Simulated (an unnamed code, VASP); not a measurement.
# One calculation of Cr, two programs

Contents of INCAR:

```
SYSTEM = Cr
ALGO = Normal
EDIFF = 1E-7
ENCUT = 520
GGA = PE
ISIF = 2
ISMEAR = -1
ISPIN = 2
LASPH = .TRUE.
LCHARG = .FALSE.
LMAXMIX = 4
LORBIT = 11
LREAL = .FALSE.
LWAVE = .FALSE.
MAGMOM = 3
NBANDS = 16
NELM = 150
NUPDOWN = 3.0
PREC = Accurate
SIGMA = 0.05
```

File KPOINTS:

```
k-points
0
G
  10 10 10
  0 0 0
```

POSCAR

```
Cr
1.0
   -0.0174283700      1.8156326700      1.8106573700
    1.8310089900     -0.0170405700      1.8102695700
    1.8558983200      1.8401342100     -0.0419299100
Cr
1
Direct
    0.0000000000      0.0000000000      0.0000000000
```

Contents of input.yaml:

```yaml
crystal:
  lattice:
    - [-0.01742837, 1.81563267, 1.81065737]
    - [1.83100899, -0.01704057, 1.81026957]
    - [1.85589832, 1.84013421, -0.04192991]
  atoms:
    - { symbol: Cr, position: [0.0, 0.0, 0.0], spin: 3.0 }
hamiltonian:
  xc: pbe
  pseudopotentials: { kind: paw }
magnetization:
  spin_polarized: true
  initial_magnetization: 3.0
  spin_locking: { lock_magnetization: hard }
kpoints:
  mp_grid: { grid: [10, 10, 10] }
scf:
  occupations: { method: fermi_dirac, width: 0.05 }
  lower_state_search: "off"
output:
  forces: true
  stress: true
  eigenvalues: true
  write_density: true
  write_potential: true
  elf: true
  volumetric_format: npy
```

Alike in both runs: task single point; functional PBE; k mesh 10 × 10 × 10; occupations fermi-dirac, width 0.05 eV; collinear spin; fixed moment 3 μB.

|  | VASP | unnamed code |
| --- | --- | --- |
| version | VASP 6.6.1 | unnamed code |
| potentials or method | VASP PAW PBE potentials, release 64 (Cr_pv) | unnamed-code PAW |
| plane-wave cutoff (eV) | 520 | 420 |
| valence electrons in the cell | 12 | 14 |

```csv
,VASP,unnamed code,unnamed code less VASP
net moment per atom (μB),3.00,3.00,0.000
size of the moment on the site where the two differ most (μB),2.76,2.63,-0.129
```

Site moments also hang on the region over which each program counts them. VASP's potentials hold 12 valence electrons a cell and the unnamed code's 14, so a difference there can come from the potentials and not from the codes.

How long it took:

|  | VASP | unnamed code |
| --- | --- | --- |
| wall time | not given | 5.4 s |
| run on | 1 core | 2 threads |
| processor | Intel Xeon 6975P-C (Granite Rapids) | Arm Neoverse V2 |
| launch command | `mpirun -np 1 vasp_std > vasp.out` | `dft run input.yaml --threads 2 --pin off --max-ram 5632MiB --backend cpu --events-out ev --progress --plain --runs-dir out` |

Each run was timed once on a shared host, so it is rough. A time includes anything else that the run computed. The unnamed code was a development build. These times show the scale of the cost.
